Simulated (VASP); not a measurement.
# GaN in VASP: single point with PBEsol

Aim: the single point of GaN with PBEsol.

All numbers are computed with VASP 6.6.1; they aren't measurements. Logs are shortened: lines on timing, memory, paths and dates and some standing lists are left out, and cuts for length are marked.

## 1. The cell of the first run

The cell holds a slab with vacuum, 2 atoms: a = 3.175 Å, b = 3.175 Å, c = 21.320 Å, α = 90.00°, β = 90.00°, γ = 120.00°.

## 2. Single point, PBEsol

The input, INCAR:

```
SYSTEM = GaN
ALGO = Normal
DIPOL = 0.5 0.5 0.647
EDIFF = 1E-6
ENCUT = 520
GGA = PS
GGA_COMPAT = .False.
IDIPOL = 3
ISIF = 2
ISMEAR = 0
LASPH = .True.
LCHARG = .False.
LDIPOL = .True.
LREAL = .False.
LWAVE = .False.
NBANDS = 16
NELM = 120
NELMDL = -8
PREC = Accurate
SIGMA = 0.04
```

The input, KPOINTS:

```
k-points
0
Gamma
  12 12 1
  0 0 0
```

The input, POSCAR:

```
GaN
1.0
    3.1754228822      0.0000000000      0.0000000000
   -1.5877114411      2.7499968837      0.0000000000
    0.0000000000      0.0000000000     21.3200000000
Ga N
1 1
Direct
    0.3333333333      0.6666666667      0.6461596329
    0.0000000000      0.0000000000      0.6468633213
```

Potentials or basis: VASP PAW PBE potentials, release 64 (Ga_d, N).

On the command line:

```console
> cat potpaw_PBE.64/Ga_d/POTCAR potpaw_PBE.64/N/POTCAR > POTCAR
> mpirun -np 1 vasp_std > vasp.out
```

OUTCAR:

```text
SYSTEM = GaN
   EDIFF = 1E-6
   ENCUT = 520
   GGA = PS
   ISIF = 2
   ISMEAR = 0
   LASPH = .True.
   LREAL = .False.
   NELM = 120
   NELMDL = -8
   PREC = Accurate

 ion  position               nearest neighbor table
   1  0.333  0.667  0.646-   2 1.83   2 1.83   2 1.83
   2  0.000  0.000  0.647-   1 1.83   1 1.83   1 1.83

  LATTYP: Found a hexagonal cell.
 ALAT       =     3.1754228822
 C/A-ratio  =     6.7140663751

  Lattice vectors:

 A1 = (   3.1754228822,   0.0000000000,   0.0000000000)
 A2 = (  -1.5877114411,   2.7499968837,   0.0000000000)
 A3 = (   0.0000000000,   0.0000000000,  21.3200000000)

Analysis of symmetry for initial positions (statically):
=====================================================================
 Subroutine PRICEL returns:
 Original cell was already a primitive cell.

 Routine SETGRP: Setting up the symmetry group for a
 hexagonal supercell.

 Subroutine GETGRP returns: Found  6 space group operations
 (whereof  6 operations were pure point group operations)
 out of a pool of 24 trial point group operations.

The static configuration has the point symmetry C_3v.

Analysis of symmetry for dynamics (positions and initial velocities):
=====================================================================
 Subroutine PRICEL returns:
 Original cell was already a primitive cell.

 Routine SETGRP: Setting up the symmetry group for a
 hexagonal supercell.

 Subroutine GETGRP returns: Found  6 space group operations
 (whereof  6 operations were pure point group operations)
 out of a pool of 24 trial point group operations.

The dynamic configuration has the point symmetry C_3v.

 Subroutine INISYM returns: Found  6 space group operations
 (whereof  6 operations are pure point group operations),
 and found     1 'primitive' translations

----------------------------------------------------------------------------------------

                                     Primitive cell

  volume of cell :     186.1748

  direct lattice vectors                    reciprocal lattice vectors
     3.175422882  0.000000000  0.000000000     0.314918686  0.181818388  0.000000000
    -1.587711441  2.749996884  0.000000000     0.000000000  0.363636776  0.000000000
     0.000000000  0.000000000 21.320000000     0.000000000  0.000000000  0.046904315

  length of vectors
     3.175422882  3.175422882 21.320000000     0.363636776  0.363636776  0.046904315

  position of ions in fractional coordinates (direct lattice)
     0.333333333  0.666666667  0.646159633
     0.000000000  0.000000000  0.646863321
[... 77 lines left out ...]
   ISIF   =      2    stress and relaxation
   ISYM   =      2    0-nonsym 1-usesym 2-fastsym
   POTIM  = 0.5000    time-step for ionic-motion
   TEBEG  =    0.0;   TEEND  =   0.0 temperature during run
   PSTRESS=    0.0 pullay stress
   NELECT =      18.0000    total number of electrons
   NUPDOWN=      -1.0000    fix difference up-down
   EMIN   =  10.00;   EMAX   =-10.00  energy-range for DOS
   EFERMI =   0.00;   METHOD = LEGACY
   ISMEAR =     0;   SIGMA  =   0.04  broadening in eV -4-tet -1-fermi 0-gaus
   EFERMI_NEDOS =   21; number of points for ismear=-14 and -15
   IALGO  =     38    algorithm
   IMIX   =      4    mixing-type and parameters
     AMIX     =   0.40;   BMIX     =  1.00
     AMIX_MAG =   1.60;   BMIX_MAG =  1.00
  volume/ion in A,a.u.               =      93.09       628.18
  Fermi-wavevector in a.u.,A,eV,Ry     =   0.751378  1.419899  7.681433  0.564569
  Thomas-Fermi vector in A             =   1.848346
   LORBIT       =      0    0 simple, 1 ext, 2 COOP (PROOUT), +10 PAW based schemes
   GGA     = PS    functional components
   LHFCALC =     F    Hartree Fock is set to
   AEXX    =    0.0000 exact exchange contribution
   IVDW    =     0    specifies the selected vdW correction
   LEPSILON=     F    determine dielectric tensor
   LRPA    =     F    only Hartree local field effects (RPA)
 non-spin polarized calculation
 Gauss-broadening in eV      SIGMA  =   0.04
  energy-cutoff  :      520.00
  volume of cell :      186.17
 maximum number of plane-waves:      5038
 NGX is ok and might be reduce to    24
   NGX = 11   NGY = 11   NGZ = 79

 number of electron      18.0000002 magnetization

 dipolmoment           0.000000      0.000000      0.004352 electrons x Angstroem

 Free energy of the ion-electron system (eV)
  ---------------------------------------------------
  ext. energy  EPLUGINS =         0.00000000
  ---------------------------------------------------
  free energy    TOTEN  =       -12.25468180 eV

  energy without entropy =      -12.25468180  energy(sigma->0) =      -12.25468180

 E-fermi :  -3.9323     XC(G=0):  -2.0918

 val. band max:       -4.1362042760   @ k =   0.3333   0.3333   0.0000
 cond. band min:      -1.7604071516   @ k =   0.0000   0.0000   0.0000
 fundamental gap:      2.3757971243
 Fermi energy:        -3.9322687559

 k-point     1 :       0.0000    0.0000    0.0000
  band No.  band energies     occupation
      1     -19.5230      2.00000
      2     -17.4457      2.00000
      3     -17.4457      2.00000
      4     -17.1454      2.00000
      5     -17.1454      2.00000
      6     -16.4881      2.00000
[... 338 lines left out ...]
      3     -17.2631      2.00000
      4     -17.2048      2.00000
      5     -17.1076      2.00000
      6     -14.8985      2.00000
[... 8 lines left out ...]
     15       7.2963      0.00000
     16       7.6484      0.00000

------------------------ aborting loop because EDIFF is reached ----------------------------------------

 vacuum level on the upper side and lower side of the slab       (xc-potential included)        -0.056        -0.148

  FORCE on cell =-STRESS in cart. coord.  units (eV):
  Direction    XX          YY          ZZ          XY          YZ          ZX
  --------------------------------------------------------------------------------------
  -------------------------------------------------------------------------------------
  Total        0.1422406      0.1422406     -0.0153740      0.0000000      0.0000000      0.0000000
  in kB        1.2240895      1.2240895     -0.1323050      0.0000000      0.0000000      0.0000000
  external PRESSURE =       0.7719580 kB  Pullay stress =       0.0000000 kB

 VOLUME and BASIS-vectors are now :
 -----------------------------------------------------------------------------
  energy-cutoff  :      520.00
  volume of cell :      186.17
      direct lattice vectors                 reciprocal lattice vectors
     3.175422882  0.000000000  0.000000000     0.314918686  0.181818388  0.000000000
    -1.587711441  2.749996884  0.000000000     0.000000000  0.363636776  0.000000000
     0.000000000  0.000000000 21.320000000     0.000000000  0.000000000  0.046904315

 POSITION                                       TOTAL-FORCE (eV/Angst)
 -----------------------------------------------------------------------------------
     -0.00000      1.83333     13.77612        -0.000000      0.000000      0.056167
      0.00000      0.00000     13.79113         0.000000     -0.000000     -0.056167
 -----------------------------------------------------------------------------------
    total drift:                               -0.000006      0.000004     -0.000663

  FREE ENERGIE OF THE ION-ELECTRON SYSTEM (eV)
  ---------------------------------------------------
  free  energy   TOTEN  =       -12.2546818015 eV

  energy  without entropy=      -12.2546818015  energy(sigma->0) =      -12.25468180

 vacuum level on the upper side and lower side of the slab         1.166         1.075
```

stdout:

```text
POSCAR found type information on POSCAR GaN
 POSCAR found :  2 types and       2 ions
 scaLAPACK will be used
 -----------------------------------------------------------------------------
|                                                                             |
|                                                                             |
|     You enforced a specific xc type in the INCAR file but a different       |
|     I HOPE YOU KNOW WHAT YOU ARE DOING!                                     |
|                                                                             |
 -----------------------------------------------------------------------------

 LDA part: xc-table for (Slater+PW92), standard interpolation
 POSCAR, INCAR and KPOINTS ok, starting setup
 FFT: planning ... GRIDC
 FFT: planning ... GRID_SOFT
 FFT: planning ... GRID
 WAVECAR not read
 entering main loop
```

It took 3.7 min on 1 thread of Intel Xeon 8259CL, shared host; peak memory 0.3 GiB.

What came out:

* Free energy: -12.2547 eV
* Largest force: 0.056 eV/Å
* Band gap on the k mesh: 2.38 eV (least direct gap 2.61 eV)

Forces in eV/Å, atoms in the order of the input:
```
Ga   0.000  0.000  0.056
N    0.000  0.000 -0.056
```

Caveat: the PAW data sets were made with another functional, which shifts forces and pressure a little.
